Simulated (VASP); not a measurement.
# BeB (P6/mmm) in VASP: notebook

Runs on BeB. Level: PBE. Tasks: single point.

All numbers are computed with VASP 6.6.1; they aren't measurements. Logs are shortened: lines on timing, memory, paths and dates and some standing lists are left out, and cuts for length are marked.

### Step 1. The cell of the first run

Symmetry: P6/mmm, No. 191, hexagonal system. The conventional cell has a = 1.961 Å, b = 1.961 Å, c = 5.069 Å, α = 90.00°, β = 90.00°, γ = 120.00°. Within 2.6 Å of Be (site symmetry 6/mmm) lie 6 Be at 1.96 Å and 2 B at 2.53 Å. Within 2.6 Å of B (site symmetry 6/mmm) lie 6 B at 1.96 Å and 2 Be at 2.53 Å.

The cell was generated, and may not be a known phase.

### Step 2. Single point, PBE

INCAR

```
PREC = Accurate
ENCUT = 520
EDIFF = 1E-6
ISMEAR = 0
SIGMA = 0.1
LREAL = F
LASPH = T
NELM = 100
ALGO = Normal
ISIF = 2
LWAVE = F
LCHARG = F
GGA = PE
NBANDS = 10
```

KPOINTS

```
Automatic mesh
0
Gamma
  33 33 10
```

POSCAR

```
BeB
1.0
    1.9613885433      0.0000000000      0.0000000000
   -0.9806942717      1.6986123051      0.0000000000
    0.0000000000      0.0000000000      5.0694929110
Be B
1 1
Direct
    0.0000000000      0.0000000000      0.5000000000
    0.0000000000      0.0000000000      0.0000000000
```

Potentials or basis: VASP PAW PBE potentials, release 64 (Be, B).

Run with:

```
cat potpaw_PBE.64/Be/POTCAR potpaw_PBE.64/B/POTCAR > POTCAR
mpirun -np 1 vasp_std > vasp.out
```

OUTCAR:

```text
PREC = Accurate
   ENCUT = 520
   EDIFF = 1E-6
   ISMEAR = 0
   LREAL = F
   LASPH = T
   NELM = 100
   ISIF = 2
   GGA = PE

 ion  position               nearest neighbor table
   1  0.000  0.000  0.500-
   2  0.000  0.000  0.000-

  LATTYP: Found a hexagonal cell.
 ALAT       =     1.9613885433
 C/A-ratio  =     2.5846449080

  Lattice vectors:

 A1 = (   1.9613885433,   0.0000000000,   0.0000000000)
 A2 = (  -0.9806942717,   1.6986123051,   0.0000000000)
 A3 = (   0.0000000000,   0.0000000000,   5.0694929110)

Analysis of symmetry for initial positions (statically):
=====================================================================
 Subroutine PRICEL returns:
 Original cell was already a primitive cell.

 Routine SETGRP: Setting up the symmetry group for a
 hexagonal supercell.

 Subroutine GETGRP returns: Found 24 space group operations
 (whereof 24 operations were pure point group operations)
 out of a pool of 24 trial point group operations.

The static configuration has the point symmetry D_6h.

Analysis of symmetry for dynamics (positions and initial velocities):
=====================================================================
 Subroutine PRICEL returns:
 Original cell was already a primitive cell.

 Routine SETGRP: Setting up the symmetry group for a
 hexagonal supercell.

 Subroutine GETGRP returns: Found 24 space group operations
 (whereof 24 operations were pure point group operations)
 out of a pool of 24 trial point group operations.

The dynamic configuration has the point symmetry D_6h.

 Subroutine INISYM returns: Found 24 space group operations
 (whereof 24 operations are pure point group operations),
 and found     1 'primitive' translations

----------------------------------------------------------------------------------------

                                     Primitive cell

  volume of cell :      16.8897

  direct lattice vectors                    reciprocal lattice vectors
     1.961388543  0.000000000  0.000000000     0.509842888  0.294357929  0.000000000
    -0.980694272  1.698612305  0.000000000     0.000000000  0.588715858  0.000000000
     0.000000000  0.000000000  5.069492911     0.000000000  0.000000000  0.197258388

  length of vectors
     1.961388543  1.961388543  5.069492911     0.588715858  0.588715858  0.197258388

  position of ions in fractional coordinates (direct lattice)
     0.000000000  0.000000000  0.500000000
     0.000000000  0.000000000  0.000000000

  ion indices of the primitive-cell ions
   primitive index   ion index
                 1           1
                 2           2

----------------------------------------------------------------------------------------

 KPOINTS: Automatic mesh

Automatic generation of k-mesh.
 Grid dimensions read from file:
 generate k-points for:   33   33   10

 Generating k-lattice:

  Cartesian coordinates                     Fractional coordinates (reciprocal lattice)
     0.015449784  0.008919937  0.000000000     0.030303030  0.000000000  0.000000000
     0.000000000  0.017839874  0.000000000     0.000000000  0.030303030  0.000000000
     0.000000000  0.000000000  0.019725839     0.000000000  0.000000000  0.100000000

  Length of vectors
     0.017839874  0.017839874  0.019725839

  Shift w.r.t. Gamma in fractional coordinates (k-lattice)
     0.000000000  0.000000000  0.000000000

 Subroutine IBZKPT returns following result:
 ===========================================

 Found    648 irreducible k-points:

 Following reciprocal coordinates:
            Coordinates               Weight
  0.000000  0.000000  0.000000      1.000000
  0.030303 -0.000000  0.000000      6.000000
  0.060606 -0.000000  0.000000      6.000000
  0.090909 -0.000000  0.000000      6.000000
  0.121212 -0.000000  0.000000      6.000000
  0.151515 -0.000000  0.000000      6.000000
[... 16 lines left out ...]
  0.181818  0.030303  0.000000     12.000000
  0.212121  0.030303  0.000000     12.000000
 [... further k-points ...]
   k-points           NKPTS =    648   k-points in BZ     NKDIM =    648   number of bands    NBANDS=     10
   number of dos      NEDOS =    301   number of ions     NIONS =      2
   total plane-waves  NPLWV =  10240
   dimension x,y,z NGX =    16 NGY =   16 NGZ =   40
   dimension x,y,z NGXF=    32 NGYF=   32 NGZF=   80
   ions per type =               1   1
   NGX,Y,Z   is equivalent  to a cutoff of  13.56, 13.56, 13.12 a.u.
   NGXF,Y,Z  is equivalent  to a cutoff of  27.12, 27.12, 26.23 a.u.
 SYSTEM =  unknown system
   PREC   = accura    normal or accurate (medium, high low for compatibility)
   ISTART =      0    job   : 0-new  1-cont  2-samecut
   ICHARG =      2    charge: 1-file 2-atom 10-const
   ISPIN  =      1    spin polarized calculation?
   LNONCOLLINEAR =      F non collinear calculations
   LSORBIT =      F    spin-orbit coupling
   LASPH  =      T    aspherical Exc in radial PAW
   ENCUT  =  520.0 eV  38.22 Ry    6.18 a.u.   3.65  3.65  9.43*2*pi/ulx,y,z
   NELM   =    100;   NELMIN=  2; NELMDL= -5     # of ELM steps
   EDIFF  = 0.1E-05   stopping-criterion for ELM
   LREAL  =      F    real-space projection
   EDIFFG = 0.1E-04   stopping-criterion for IOM
   NSW    =      0    number of steps for IOM
   IBRION =     -1    ionic relax: 0-MD 1-quasi-New 2-CG
   NFREE  =      0    steps in history (QN), initial steepest desc. (CG)
   ISIF   =      2    stress and relaxation
   ISYM   =      2    0-nonsym 1-usesym 2-fastsym
   POTIM  = 0.5000    time-step for ionic-motion
   TEBEG  =    0.0;   TEEND  =   0.0 temperature during run
   PSTRESS=    0.0 pullay stress
   NELECT =       5.0000    total number of electrons
   NUPDOWN=      -1.0000    fix difference up-down
   EMIN   =  10.00;   EMAX   =-10.00  energy-range for DOS
   EFERMI =   0.00;   METHOD = LEGACY
   ISMEAR =     0;   SIGMA  =   0.10  broadening in eV -4-tet -1-fermi 0-gaus
   EFERMI_NEDOS =   21; number of points for ismear=-14 and -15
   IALGO  =     38    algorithm
   IMIX   =      4    mixing-type and parameters
     AMIX     =   0.40;   BMIX     =  1.00
     AMIX_MAG =   1.60;   BMIX_MAG =  1.00
  volume/ion in A,a.u.               =       8.44        56.99
  Fermi-wavevector in a.u.,A,eV,Ry     =   1.091082  2.061846 16.197188  1.190460
  Thomas-Fermi vector in A             =   2.227320
   LORBIT       =      0    0 simple, 1 ext, 2 COOP (PROOUT), +10 PAW based schemes
   GGA     = PE    functional components
   LHFCALC =     F    Hartree Fock is set to
   AEXX    =    0.0000 exact exchange contribution
   IVDW    =     0    specifies the selected vdW correction
   LEPSILON=     F    determine dielectric tensor
   LRPA    =     F    only Hartree local field effects (RPA)
 non-spin polarized calculation
 Gauss-broadening in eV      SIGMA  =   0.10
  energy-cutoff  :      520.00
  volume of cell :       16.89
 maximum number of plane-waves:       475
 NGX is ok and might be reduce to    16

 number of electron       5.0000000 magnetization

 Free energy of the ion-electron system (eV)
  ---------------------------------------------------
  ext. energy  EPLUGINS =         0.00000000
  ---------------------------------------------------
  free energy    TOTEN  =        -8.34362005 eV

  energy without entropy =       -8.34033363  energy(sigma->0) =       -8.34197684

 E-fermi :   5.5668     XC(G=0): -10.7705

 val. band max:        5.5554952307   @ k =   0.3333   0.2424   0.3000
 cond. band min:       5.5754532930   @ k =   0.3030   0.2424   0.0000
 fundamental gap:      0.0199580623
 Fermi energy:         5.5667558095

 k-point     1 :       0.0000    0.0000    0.0000
  band No.  band energies     occupation
      1      -8.5269      2.00000
      2      -1.4864      2.00000
      3      -0.9196      2.00000
      4       9.6544      0.00000
      5      17.7820      0.00000
      6      22.6902      0.00000
      7      22.6902      0.00000
      8      32.5378      0.00000
      9      32.5378      0.00000
     10      34.0853      0.00000

 k-point     2 :       0.0303   -0.0000    0.0000
  band No.  band energies     occupation
      1      -8.4905      2.00000
      2      -1.4407      2.00000
      3      -0.8921      2.00000
      4       9.6971      0.00000
      5      17.7778      0.00000
      6      22.5854      0.00000
      7      22.6058      0.00000
      8      32.3552      0.00000
      9      32.3886      0.00000
     10      34.0519      0.00000

 k-point     3 :       0.0606   -0.0000    0.0000
  band No.  band energies     occupation
      1      -8.3814      2.00000
      2      -1.3035      2.00000
      3      -0.8095      2.00000
      4       9.8251      0.00000
      5      17.7581      0.00000
      6      22.2784      0.00000
      7      22.3629      0.00000
      8      31.8032      0.00000
      9      31.9750      0.00000
     10      33.9364      0.00000

 k-point     4 :       0.0909   -0.0000    0.0000
  band No.  band energies     occupation
      1      -8.1998      2.00000
      2      -1.0753      2.00000
      3      -0.6721      2.00000
      4      10.0379      0.00000
      5      17.6966      0.00000
      6      21.7968      0.00000
      7      21.9883      0.00000
      8      30.8889      0.00000
      9      31.3740      0.00000
     10      33.6867      0.00000
[... 222 lines left out ...]
 k-point    22 :       0.1515    0.0303    0.0000
  band No.  band energies     occupation
      1      -7.4036      2.00000
      2      -0.0747      2.00000
      3      -0.0701      2.00000
      4      10.9641      0.00000
      5      16.8620      0.00000
      6      20.2209      0.00000
      7      20.7634      0.00000
      8      27.4339      0.00000
      9      29.4226      0.00000
     10      31.7417      0.00000

 k-point    23 :       0.1818    0.0303    0.0000
  band No.  band energies     occupation
      1      -6.9717      2.00000
      2       0.2554      2.00000
      3       0.4681      2.00000
      4      11.4612      0.00000
      5      16.0085      0.00000
      6      19.6973      0.00000
      7      20.3965      0.00000
      8      25.9587      0.00000
      9      28.7021      0.00000
     10      30.2856      0.00000

 k-point    24 :       0.2121    0.0303    0.0000
  band No.  band energies     occupation
      1      -6.4703      2.00000
      2       0.6318      2.00000
      3       1.0981      2.00000
      4      12.0326      0.00000
      5      14.8697      0.00000
      6      19.2039      0.00000
      7      20.1120      0.00000
      8      24.6165      0.00000
      9      28.0175      0.00000
     10      28.5441      0.00000

 [... further k-points ...]
[... 5 lines left out ...]
  --------------------------------------------------------------------------------------
  -------------------------------------------------------------------------------------
  Total        0.0046200      0.0046200     -0.0027918     -0.0000000     -0.0000000      0.0000000
  in kB        0.4382572      0.4382572     -0.2648316     -0.0000000     -0.0000000      0.0000000
  external PRESSURE =       0.2038943 kB  Pullay stress =       0.0000000 kB

 VOLUME and BASIS-vectors are now :
 -----------------------------------------------------------------------------
  energy-cutoff  :      520.00
  volume of cell :       16.89
      direct lattice vectors                 reciprocal lattice vectors
     1.961388543  0.000000000  0.000000000     0.509842888  0.294357929  0.000000000
    -0.980694272  1.698612305  0.000000000     0.000000000  0.588715858  0.000000000
     0.000000000  0.000000000  5.069492911     0.000000000  0.000000000  0.197258388

 POSITION                                       TOTAL-FORCE (eV/Angst)
 -----------------------------------------------------------------------------------
      0.00000      0.00000      2.53475        -0.000000      0.000000      0.000000
      0.00000      0.00000      0.00000         0.000000      0.000000      0.000000
 -----------------------------------------------------------------------------------
    total drift:                               -0.000000      0.000000      0.000000

  FREE ENERGIE OF THE ION-ELECTRON SYSTEM (eV)
  ---------------------------------------------------
  free  energy   TOTEN  =        -8.3436200492 eV

  energy  without entropy=       -8.3403336345  energy(sigma->0) =       -8.34197684
```

Wall time 56 s (1 thread of Intel Xeon Platinum 8259CL at 2.50GHz (Skylake/Cascade Lake), shared host); peak memory 0.22 GiB.

What came out:

| Item | Value |
| --- | --- |
| Free energy | -8.3436 eV |
| Pressure | 0.0 GPa |
| Band gap on the k mesh | zero (an odd number of electrons rules out a gap without spin polarisation) |

Caveat: an odd number of electrons without spin polarisation forces a metal; a magnetic or distorted state may lie lower.

[end of part 1 of 2]

The gap in the log of VASP goes by the Fermi energy; the results here count the filled bands.